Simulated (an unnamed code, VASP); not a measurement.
# BN: VASP beside the unnamed code

```xyz
4
Lattice="2.3060 0.0000 0.0000 -1.1530 2.1550 0.0000 0.0000 0.0000 6.0192" Properties=species:S:1:pos:R:3 pbc="T T T"
B     0.0000    1.4000    1.5048
B     1.1530    0.7550    4.5144
N     0.0000    1.5028    4.5144
N     1.1530    0.6521    1.5048
```

Change from the starting cell: normal strain along x -0.0733, normal strain along z -0.0733.

Alike in both runs: functional LDA; k mesh 12 × 12 × 4; occupations gaussian, width 0.05 eV; no spin polarisation.

The unnamed code relaxed the structure, and its values are those at the end. VASP's run is a single point on that final structure, the one shown.

```csv
,VASP,unnamed code
version,VASP 6.6.1,unnamed code
potentials or method,"VASP PAW LDA potentials, release 64 (B, N), cutoff 520 eV","scalar-relativistic, plane waves, PAW"
valence electrons in the cell,16,16
```

```csv
,VASP,unnamed code,unnamed code less VASP
gap on the k mesh at the Fermi level (eV),3.64,3.66,+0.016
least direct gap on the mesh (eV),4.35,4.37,+0.015
pressure (GPa),38.8,38.1,-0.69
rms of the force components (eV/Å),0.005,0.001,-0.0044
```

LDA's correlation is that of Perdew and Zunger in VASP and of Perdew and Wang (1992) in the unnamed code. Both programs put the cell under a high pressure, so it lies far from rest at this level. The unnamed code's warnings: stress scf threshold loose.

Run times:

- unnamed code: 8.8 s of wall time on 1 thread of an Intel Xeon 6975P-C (Granite Rapids), started by `dft run input.yaml --threads 1 --pin off --max-ram 2048MiB --backend cpu --events-out ev --progress --plain --runs-dir out`.

Each time is that of a single run on a host shared with other jobs, which can slow it. The unnamed code's time covers its whole relaxation, of 5 steps. The unnamed code was a development build. These times show the scale of the cost.
